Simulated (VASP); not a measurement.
# BiTe (P4/nmm) in VASP: notebook

The runs below take BiTe through relaxation of shape and atoms at fixed volume, single point, relaxation of cell and atoms, with PBE.

Program: VASP 6.6.1. These are calculated values, not measurements. Logs are shortened: lines on timing, memory, paths and dates and some standing lists are left out, and cuts for length are marked.

**1. The cell of the first run**

The structure is tetragonal, space group P4/nmm (No. 129). The conventional cell has a = 5.762 Å, b = 5.762 Å, c = 4.345 Å, α = 90.00°, β = 90.00°, γ = 90.00°. Bi (site symmetry 4mm) has 8 Te at 3.18 to 4.16 Å and 6 Bi at 4.34 to 4.40 Å within 4.5 Å. Within 4.4 Å of Te (site symmetry -4m2) lie 8 Bi at 3.18 to 4.16 Å and 6 Te at 4.07 to 4.34 Å.

**2. Relaxation of shape and atoms at fixed volume, PBE (36.07 Å³/atom)**

The input, INCAR:

```
SYSTEM = BiTe
PREC     = Accurate       ! precision mode
ENCUT    = 600            ! plane-wave cutoff, eV
EDIFF    = 1E-6           ! SCF threshold, eV
ISMEAR   = 0              ! smearing method
SIGMA    = 0.05           ! smearing width, eV
LREAL    = .False.        ! projectors in reciprocal space
LASPH    = .True.         ! aspherical terms in the spheres
NELM     = 60             ! most SCF steps
ALGO     = Normal         ! electronic algorithm
ISIF     = 4              ! what is computed and relaxed
LWAVE    = .False.        ! write WAVECAR
LCHARG   = .False.        ! write CHGCAR
GGA      = PE             ! functional
IBRION   = 2              ! ionic algorithm
NSW      = 60             ! ionic steps
EDIFFG   = -0.01          ! ionic threshold
```

The input, KPOINTS:

```
Automatic mesh
0
Gamma
  6 6 8
  0 0 0
```

The input, POSCAR:

```
BiTe
1.0
    5.7623569953      0.0000000000      0.0000000000
    0.0000000000      5.7623569953      0.0000000000
    0.0000000000      0.0000000000      4.3448512305
Bi Te
2 2
Direct
    0.5000000000      0.0000000000      0.3081106436
    0.0000000000      0.5000000000      0.6918893564
    0.0000000000      0.0000000000      0.0000000000
    0.5000000000      0.5000000000      0.0000000000
```

Potentials or basis: VASP PAW PBE potentials, release 64 (Bi_d, Te).

On the command line:

```
$ cat potpaw_PBE.64/Bi_d/POTCAR potpaw_PBE.64/Te/POTCAR > POTCAR
$ mpirun -np 1 vasp_std > vasp.out
```

OUTCAR:

```text
SYSTEM = BiTe
   PREC = Accurate
   ENCUT = 600
   EDIFF = 1E-6
   ISMEAR = 0
   LREAL = .False.
   LASPH = .True.
   NELM = 60
   ISIF = 4
   GGA = PE
   IBRION = 2
   NSW = 60
   EDIFFG = -0.01

 ion  position               nearest neighbor table
   1  0.500  0.000  0.308-   3 3.18   4 3.18   4 3.18   3 3.18
   2  0.000  0.500  0.692-   3 3.18   4 3.18   3 3.18   4 3.18
   3  0.000  0.000  0.000-   1 3.18   2 3.18   2 3.18   1 3.18
   4  0.500  0.500  0.000-   1 3.18   2 3.18   1 3.18   2 3.18

  LATTYP: Found a simple tetragonal cell.
 ALAT       =     5.7623569953
 C/A-ratio  =     0.7540059101

  Lattice vectors:

 A1 = (   5.7623569953,   0.0000000000,   0.0000000000)
 A2 = (   0.0000000000,   5.7623569953,   0.0000000000)
 A3 = (   0.0000000000,   0.0000000000,   4.3448512305)

Analysis of symmetry for initial positions (statically):
=====================================================================
 Subroutine PRICEL returns:
 Original cell was already a primitive cell.

 Routine SETGRP: Setting up the symmetry group for a
 simple tetragonal supercell.

 Subroutine GETGRP returns: Found 16 space group operations
 (whereof  8 operations were pure point group operations)
 out of a pool of 16 trial point group operations.

The static configuration has the point symmetry D_2d.
 The point group associated with its full space group is D_4h.

Analysis of symmetry for dynamics (positions and initial velocities):
=====================================================================
 Subroutine PRICEL returns:
 Original cell was already a primitive cell.

 Routine SETGRP: Setting up the symmetry group for a
 simple tetragonal supercell.

 Subroutine GETGRP returns: Found 16 space group operations
 (whereof  8 operations were pure point group operations)
 out of a pool of 16 trial point group operations.

The dynamic configuration has the point symmetry D_2d.
 The point group associated with its full space group is D_4h.

 Subroutine INISYM returns: Found 16 space group operations
 (whereof  8 operations are pure point group operations),
 and found     1 'primitive' translations

----------------------------------------------------------------------------------------

                                     Primitive cell

  volume of cell :     144.2697

  direct lattice vectors                    reciprocal lattice vectors
     5.762356995  0.000000000  0.000000000     0.173540098  0.000000000  0.000000000
     0.000000000  5.762356995  0.000000000     0.000000000  0.173540098  0.000000000
     0.000000000  0.000000000  4.344851230     0.000000000  0.000000000  0.230157478

  length of vectors
     5.762356995  5.762356995  4.344851230     0.173540098  0.173540098  0.230157478

  position of ions in fractional coordinates (direct lattice)
     0.500000000  0.000000000  0.308110644
     0.000000000  0.500000000  0.691889356
     0.000000000  0.000000000  0.000000000
     0.500000000  0.500000000  0.000000000

  ion indices of the primitive-cell ions
   primitive index   ion index
                 1           1
                 2           2
                 3           3
                 4           4

----------------------------------------------------------------------------------------

 KPOINTS: Automatic mesh

Automatic generation of k-mesh.
 Grid dimensions read from file:
 generate k-points for:    6    6    8

 Generating k-lattice:

  Cartesian coordinates                     Fractional coordinates (reciprocal lattice)
     0.028923350  0.000000000  0.000000000     0.166666667  0.000000000  0.000000000
     0.000000000  0.028923350  0.000000000     0.000000000  0.166666667  0.000000000
     0.000000000  0.000000000  0.028769685     0.000000000  0.000000000  0.125000000

  Length of vectors
     0.028923350  0.028923350  0.028769685

  Shift w.r.t. Gamma in fractional coordinates (k-lattice)
     0.000000000  0.000000000  0.000000000

 Subroutine IBZKPT returns following result:
 ===========================================

 Found     50 irreducible k-points:

 Following reciprocal coordinates:
            Coordinates               Weight
  0.000000  0.000000  0.000000      1.000000
  0.166667  0.000000  0.000000      4.000000
  0.333333  0.000000  0.000000      4.000000
  0.500000  0.000000  0.000000      2.000000
  0.166667  0.166667  0.000000      4.000000
  0.333333  0.166667  0.000000      8.000000
[... 16 lines left out ...]
  0.333333  0.000000  0.250000      8.000000
  0.500000  0.000000  0.250000      4.000000
 [... further k-points ...]
   k-points           NKPTS =     50   k-points in BZ     NKDIM =     50   number of bands    NBANDS=     25
   number of dos      NEDOS =    301   number of ions     NIONS =      4
   total plane-waves  NPLWV =  82944
   dimension x,y,z NGX =    48 NGY =   48 NGZ =   36
   dimension x,y,z NGXF=    96 NGYF=   96 NGZF=   72
   ions per type =               2   2
   NGX,Y,Z   is equivalent  to a cutoff of  13.85, 13.85, 13.77 a.u.
   NGXF,Y,Z  is equivalent  to a cutoff of  27.70, 27.70, 27.55 a.u.
 SYSTEM =  BiTe
   PREC   = accura    normal or accurate (medium, high low for compatibility)
   ISTART =      0    job   : 0-new  1-cont  2-samecut
   ICHARG =      2    charge: 1-file 2-atom 10-const
   ISPIN  =      1    spin polarized calculation?
   LNONCOLLINEAR =      F non collinear calculations
   LSORBIT =      F    spin-orbit coupling
   LASPH  =      T    aspherical Exc in radial PAW
   ENCUT  =  600.0 eV  44.10 Ry    6.64 a.u.  11.51 11.51  8.68*2*pi/ulx,y,z
   NELM   =     60;   NELMIN=  2; NELMDL= -5     # of ELM steps
   EDIFF  = 0.1E-05   stopping-criterion for ELM
   LREAL  =      F    real-space projection
   EDIFFG = -.1E-01   stopping-criterion for IOM
   NSW    =     60    number of steps for IOM
   IBRION =      2    ionic relax: 0-MD 1-quasi-New 2-CG
   NFREE  =      1    steps in history (QN), initial steepest desc. (CG)
   ISIF   =      4    stress and relaxation
   ISYM   =      2    0-nonsym 1-usesym 2-fastsym
   POTIM  = 0.5000    time-step for ionic-motion
   TEBEG  =    0.0;   TEEND  =   0.0 temperature during run
   PSTRESS=    0.0 pullay stress
   NELECT =      42.0000    total number of electrons
   NUPDOWN=      -1.0000    fix difference up-down
   EMIN   =  10.00;   EMAX   =-10.00  energy-range for DOS
   EFERMI =   0.00;   METHOD = LEGACY
   ISMEAR =     0;   SIGMA  =   0.05  broadening in eV -4-tet -1-fermi 0-gaus
   EFERMI_NEDOS =   21; number of points for ismear=-14 and -15
   IALGO  =     38    algorithm
   IMIX   =      4    mixing-type and parameters
     AMIX     =   0.40;   BMIX     =  1.00
     AMIX_MAG =   1.60;   BMIX_MAG =  1.00
  volume/ion in A,a.u.               =      36.07       243.40
  Fermi-wavevector in a.u.,A,eV,Ry     =   1.085008  2.050367 16.017348  1.177242
  Thomas-Fermi vector in A             =   2.221111
   LORBIT       =      0    0 simple, 1 ext, 2 COOP (PROOUT), +10 PAW based schemes
   GGA     = PE    functional components
   LHFCALC =     F    Hartree Fock is set to
   AEXX    =    0.0000 exact exchange contribution
   IVDW    =     0    specifies the selected vdW correction
   LEPSILON=     F    determine dielectric tensor
   LRPA    =     F    only Hartree local field effects (RPA)
 conjugate gradient relaxation of ions
 non-spin polarized calculation
 Gauss-broadening in eV      SIGMA  =   0.05
  energy-cutoff  :      600.00
  volume of cell :      144.27
 maximum number of plane-waves:      4869
 NGX is ok and might be reduce to    48

--------------------------------------- Ionic step        1  -------------------------------------------

 number of electron      42.0000007 magnetization

 Free energy of the ion-electron system (eV)
  ---------------------------------------------------
  ext. energy  EPLUGINS =         0.00000000
  ---------------------------------------------------
  free energy    TOTEN  =       -13.89568250 eV

  energy without entropy =      -13.89155956  energy(sigma->0) =      -13.89362103

------------------------ aborting loop because EDIFF is reached ----------------------------------------

  FORCE on cell =-STRESS in cart. coord.  units (eV):
  Direction    XX          YY          ZZ          XY          YZ          ZX
  --------------------------------------------------------------------------------------
  -------------------------------------------------------------------------------------
  Total       -1.6362693     -1.6362693     -1.2367334      0.0000000      0.0000000      0.0000000
  in kB      -18.1714730    -18.1714730    -13.7344549      0.0000000      0.0000000      0.0000000
  external PRESSURE =     -16.6924669 kB  Pullay stress =       0.0000000 kB
[... 213 lines left out ...]
  energy  without entropy=      -13.9070881288  energy(sigma->0) =      -13.90830368

--------------------------------------- Ionic step        7  -------------------------------------------

 number of electron      42.0000006 magnetization

 Free energy of the ion-electron system (eV)
  ---------------------------------------------------
  ext. energy  EPLUGINS =         0.00000000
  ---------------------------------------------------
  free energy    TOTEN  =       -13.90960329 eV

  energy without entropy =      -13.90718661  energy(sigma->0) =      -13.90839495

 E-fermi :   6.0985     XC(G=0):  -9.1524

 val. band max:        6.0966824010   @ k =   0.3333   0.0000   0.0000
 cond. band min:       6.1013851358   @ k =   0.5000   0.0000   0.0000
 fundamental gap:      0.0047027348
 Fermi energy:         6.0985250341

 k-point     1 :       0.0000    0.0000    0.0000
  band No.  band energies     occupation
      1     -17.3385      2.00000
      2     -17.3307      2.00000
      3     -17.3256      2.00000
      4     -17.3176      2.00000
      5     -17.2726      2.00000
      6     -17.2726      2.00000
[... 661 lines left out ...]
     24       7.5865      0.00000
     25       7.8442      0.00000

 [... further k-points ...]

------------------------ aborting loop because EDIFF is reached ----------------------------------------

  FORCE on cell =-STRESS in cart. coord.  units (eV):
  Direction    XX          YY          ZZ          XY          YZ          ZX
  --------------------------------------------------------------------------------------
  -------------------------------------------------------------------------------------
  Total       -0.5274021     -0.5274021     -0.5502305      0.0000000      0.0000000      0.0000000
  in kB       -5.8570266     -5.8570266     -6.1105455      0.0000000      0.0000000      0.0000000
  external PRESSURE =      -5.9415329 kB  Pullay stress =       0.0000000 kB
[... 19 lines left out ...]
  FREE ENERGIE OF THE ION-ELECTRON SYSTEM (eV)
  ---------------------------------------------------
  free  energy   TOTEN  =       -13.9096032944 eV

  energy  without entropy=      -13.9071866056  energy(sigma->0) =      -13.90839495

 reached required accuracy - stopping structural energy minimisation
```

Run time: 11 min. Hardware: 1 thread of Intel Xeon 8481C, shared host; peak memory 0.42 GiB.

What came out:

- Free energy: -13.9096 eV
- Energy gained by relaxing: 3.5 meV/atom
- Ionic steps: 7
- Pressure after relaxing: -0.6 GPa
- Band gap on the k mesh: zero (bands 21 and 22 overlap by 2.22 eV)

Forces in eV/Å, atoms in the order of the input:
```
Bi   0.000  0.000  0.003
Bi   0.000  0.000 -0.003
Te   0.000  0.000  0.000
Te   0.000  0.000  0.000
```

Step by step:
```
step  energy change (eV)  largest force (eV/Å)  pressure (GPa)  volume (Å³)
   1              0.0000                0.1587           -1.67       144.27
   2             -0.0034                0.1444           -1.51       144.27
   3             -0.0095                0.0961           -1.03       144.27
   4             -0.0102                0.0785           -0.82       144.27
   5             -0.0126                0.0498           -0.72       144.27
   6             -0.0138                0.0111           -0.62       144.27
   7             -0.0139                0.0029           -0.59       144.27
```

Final structure:
```cif
data_structure
_symmetry_space_group_name_H-M 'P 1'
_symmetry_Int_Tables_number 1
_cell_length_a 5.7328
_cell_length_b 5.7328
_cell_length_c 4.3897
_cell_angle_alpha 90.000
_cell_angle_beta 90.000
_cell_angle_gamma 90.000
_cell_volume 144.27
loop_
_atom_site_label
_atom_site_type_symbol
_atom_site_fract_x
_atom_site_fract_y
_atom_site_fract_z
_atom_site_occupancy
Bi1 Bi 0.50000 0.00000 0.29204 1
Bi2 Bi 0.00000 0.50000 0.70796 1
Te1 Te 0.00000 0.00000 0.00000 1
Te2 Te 0.50000 0.50000 0.00000 1
```

Levels at points of the mesh, in eV from the Fermi level:
```tsv
k point	band 17	band 18	band 19	band 20	band 21	band 22	band 23	band 24	band 25
(0.00, 0.00, 0.00)	-2.92	-2.92	-1.84	-1.02	-0.55	0.69	2.45	2.45	2.88
(0.50, 0.00, 0.00)	-2.51	-2.51	-1.81	-1.81	0.00	0.00	1.74	1.74	2.77
(0.50, 0.50, 0.00)	-2.41	-2.41	-1.16	-1.16	-0.67	-0.67	0.75	0.75	1.24
(0.00, 0.00, 0.50)	-3.45	-2.85	-2.85	-2.68	-1.07	-0.75	-0.12	-0.12	2.26
(0.50, 0.00, 0.50)	-3.79	-3.79	-2.69	-2.69	0.38	0.38	0.50	0.50	1.85
(0.50, 0.50, 0.50)	-4.40	-4.40	-0.96	-0.96	0.82	0.82	1.59	1.59	1.86
```

Caveat: spin-orbit coupling is left out, which moves the levels of the heavy elements.

(Continued in part 2 of 3.)

The gap in the log of VASP goes by the Fermi energy; the results here count the filled bands.